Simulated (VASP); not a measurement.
As:

```
CELL_PARAMETERS angstrom
2.51233 0.00000 0.00000
-1.25617 2.17574 0.00000
0.00000 0.00000 4.06998
ATOMIC_POSITIONS crystal
As 0.33333 0.66667 0.25000
As 0.66667 0.33333 0.75000
```

This isn't the form of As at room conditions, which is rhombohedral.

```yaml
Program: VASP 6.6.1
Task: relaxation of cell and atoms
Functional: PBE
Potentials_or_basis: VASP PAW PBE potentials, release 64 (As)
Cutoff: 600 eV
k_mesh: 15 × 15 × 8
Occupations: fermi-dirac, width 0.08 eV
Spin: no spin polarisation
```

At the start: pressure 146.1 GPa; volume 11.12 Å³/atom.

Q: How do energy, volume and symmetry change on relaxing?

A: Over 16 steps the energy falls by 2282.9 meV/atom and the volume is 19.29 Å³/atom (+73.4 %); space group P6_3/mmc (No. 194, to 0.1 Å) before and after.

Step by step:
```csv
step,energy change (eV),largest force (eV/Å),pressure (GPa),volume (Å³)
1,0.0000,0.0000,146.06,22.25
2,-2.1050,0.0000,-12.33,73.48
3,-4.5411,0.0000,-3.20,40.22
4,-4.5538,0.0000,-1.73,39.40
5,-4.5585,0.0000,0.07,38.51
6,-4.5577,0.0000,-0.74,38.90
7,-4.5620,0.0000,0.20,38.45
8,-4.5629,0.0000,0.85,38.16
9,-4.5655,0.0000,0.49,38.34
10,-4.5657,0.0000,0.40,38.39
11,-4.5659,0.0000,-0.08,38.61
12,-4.5659,0.0000,0.03,38.56
13,-4.5659,0.0000,0.03,38.56
14,-4.5659,0.0000,-0.02,38.58
15,-4.5659,0.0000,0.01,38.57
16,-4.5659,0.0000,0.00,38.57
```

Final structure:
```xyz
2
Lattice="2.9837 0.0000 0.0000 -1.4918 2.5840 0.0000 0.0000 0.0000 5.0033" Properties=species:S:1:pos:R:3 pbc="T T T"
As    0.0000    1.7226    1.2508
As    1.4918    0.8613    3.7525
```

Caveat: the volume moved by over 15 % at a fixed basis, so the end points are rough.

Time and hardware: the PBE cell relaxation behind this (2 atoms in its input) took 2 min on one MPI rank of Intel Xeon Platinum 8488C (Sapphire Rapids). Launch command: `mpirun -np 1 vasp_std > vasp.out`. The host was shared with other jobs, which can slow a run.
